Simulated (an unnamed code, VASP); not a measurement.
## NaBe3 in VASP and in the unnamed code

Contents of INCAR:

```
SYSTEM = NaBe3
PREC = Accurate
ENCUT = 520
EDIFF = 1E-6
ISMEAR = 0
SIGMA = 0.1
LREAL = .FALSE.
LASPH = .TRUE.
NELM = 80
ALGO = Fast
ISIF = 2
LWAVE = .FALSE.
LCHARG = .FALSE.
GGA = PE
NBANDS = 23
```

Contents of KPOINTS:

```
Automatic mesh
0
G
  4 4 4
  0 0 0
```

File POSCAR:

```
NaBe3
1.0
    3.9797901077      0.0000000000      0.0000000000
    0.0000000000      4.9504480530      0.0000000000
    0.0000000000      0.0000000000      4.1879865211
Na Be
2 6
Direct
    0.0000000000      0.0000000000      0.6700000000
    0.5000000000      0.5000000000      0.3300000000
    0.0000000000      0.2500000000      0.1670000000
    0.0000000000      0.7500000000      0.1670000000
    0.5000000000      0.7500000000      0.8330000000
    0.5000000000      0.2500000000      0.8330000000
    0.5000000000      0.0000000000      0.3300000000
    0.0000000000      0.5000000000      0.6700000000
```

Input for the unnamed code:

```yaml
crystal:
  lattice:
    - [3.9797901077, 0.0, 0.0]
    - [0.0, 4.950448053, 0.0]
    - [0.0, 0.0, 4.1879865211]
  atoms:
    - { symbol: Na, position: [0.0, 0.0, 0.67] }
    - { symbol: Na, position: [0.5, 0.5, 0.33] }
    - { symbol: Be, position: [0.0, 0.25, 0.167] }
    - { symbol: Be, position: [0.0, 0.75, 0.167] }
    - { symbol: Be, position: [0.5, 0.75, 0.833] }
    - { symbol: Be, position: [0.5, 0.25, 0.833] }
    - { symbol: Be, position: [0.5, 0.0, 0.33] }
    - { symbol: Be, position: [0.0, 0.5, 0.67] }
basis:
  ecutwfc: 420
kpoints:
  mp_grid: { grid: [4, 4, 4] }
hamiltonian:
  xc: pbe
scf:
  occupations: { method: gaussian, width: 0.1 }
  lower_state_search: "off"
output:
  forces: true
  stress: true
  eigenvalues: true
```

Alike in both runs: task single point; functional PBE; k mesh 4 × 4 × 4; occupations gaussian, width 0.1 eV; no spin polarisation.

|  | VASP | unnamed code |
| --- | --- | --- |
| version | VASP 6.6.1 | unnamed code |
| potentials or method | VASP PAW PBE potentials, release 64 (Na_pv, Be) | scalar-relativistic, plane waves, PAW |
| plane-wave cutoff (eV) | 520 | 420 |
| valence electrons in the cell | 26 | 30 |

|  | VASP | unnamed code | unnamed code less VASP |
| --- | --- | --- | --- |
| gap on the k mesh at the Fermi level (eV) | none | none | - |
| pressure (GPa) | 14.3 | 14.1 | -0.19 |
| traceless stress, the component that is largest in VASP (GPa) | -2.55 | -2.55 | -0.001 |
| rms of the force components (eV/Å) | 0.422 | 0.421 | -0.0017 |

Atom by atom the forces differ by 0.002 eV/Å (rms over components). A gap of «none» marks a metal or a gap that the smearing closes. The functional is the same, so the differences come from potentials, cutoffs and numerics. VASP's potentials hold 26 valence electrons a cell and the unnamed code's 30, so a difference there can come from the potentials and not from the codes.

The k mesh is coarse, so the values compare programs but aren't converged.

Time and hardware:

|  | VASP | unnamed code |
| --- | --- | --- |
| wall time | not given | 5.6 s |
| run on | 1 core | 1 thread |
| processor | Intel Xeon Platinum 8375C (Ice Lake) | Arm Neoverse N1 |
| launch command | `mpirun -np 1 vasp_std > vasp.out` | `dft run input.yaml --threads 1 --pin off --max-ram 2560MiB --backend cpu --events-out ev --progress --plain --runs-dir out` |

Each time is that of a single run on a shared host, so it is rough. A run may also have computed things that aren't shown. The unnamed code was a development build. These times show the scale of the cost.
